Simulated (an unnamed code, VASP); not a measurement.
One calculation of AlIn3Sb2N2, two programs

```
CELL_PARAMETERS angstrom
7.04258 0.00000 0.00000
0.00000 7.38744 0.00000
0.00000 0.00000 6.89014
ATOMIC_POSITIONS crystal
Al 0.00000 0.75111 0.94810
Al 0.50000 0.24889 0.44810
In 0.74584 0.61849 0.55921
In 0.25416 0.61849 0.55921
In 0.50000 0.78479 0.96661
In 0.00000 0.21521 0.46661
In 0.24584 0.38151 0.05921
In 0.75416 0.38151 0.05921
Sb 0.00000 0.84687 0.33624
Sb 0.50000 0.88242 0.36360
Sb 0.50000 0.15313 0.83624
Sb 0.00000 0.11758 0.86360
N 0.23303 0.63886 0.88351
N 0.76697 0.63886 0.88351
N 0.73303 0.36114 0.38351
N 0.26697 0.36114 0.38351
```

Alike in both runs: functional PBE; k mesh 2 × 2 × 2; occupations gaussian, width 0.15 eV; no spin polarisation.

The unnamed code relaxed the structure, and its values are those at the end. VASP's run is a single point on that final structure, the one shown.

|  | VASP | unnamed code |
| --- | --- | --- |
| version | VASP 6.6.1 | unnamed code |
| potentials or method | VASP PAW PBE potentials, release 64 (Al, In_d, Sb, N) | scalar-relativistic, plane waves, PAW |
| plane-wave cutoff (eV) | 520 | 420 |
| valence electrons in the cell | 124 | 164 |

VASP gave:

```
gap on the k mesh at the Fermi level (eV) : none
pressure (GPa)                            : 0.3
rms of the force components (eV/Å)        : 0.013
```

**Question.** Estimate the unnamed code's values.

**Answer.** gap on the k mesh at the Fermi level (eV): none; pressure (GPa): 0.3; rms of the force components (eV/Å): 0.007.

A gap of «none» marks a metal or a gap that the smearing closes. The functional is the same, so the differences come from potentials, cutoffs and numerics. VASP's potentials hold 124 valence electrons a cell and the unnamed code's 164, so a difference there can come from the potentials and not from the codes.

The k mesh is coarse, so the values compare programs but aren't converged. Neither program's run includes spin-orbit coupling.

Time and hardware:

|  | unnamed code | VASP |
| --- | --- | --- |
| wall time | 113 s | not given |
| run on | 1 thread | 1 core |
| processor | Intel Xeon 6975P-C (Granite Rapids) | Intel Xeon 8259CL |
| launch command | `dft run input.yaml --threads 1 --pin off --max-ram 2560MiB --backend cpu --events-out ev --progress --plain --runs-dir out` | `mpirun -np 1 vasp_std > vasp.out` |

Each time is that of a single run on a shared host, so it is rough. The unnamed code's time covers its whole relaxation, of 11 steps. The unnamed code was a development build. These times show the scale of the cost.
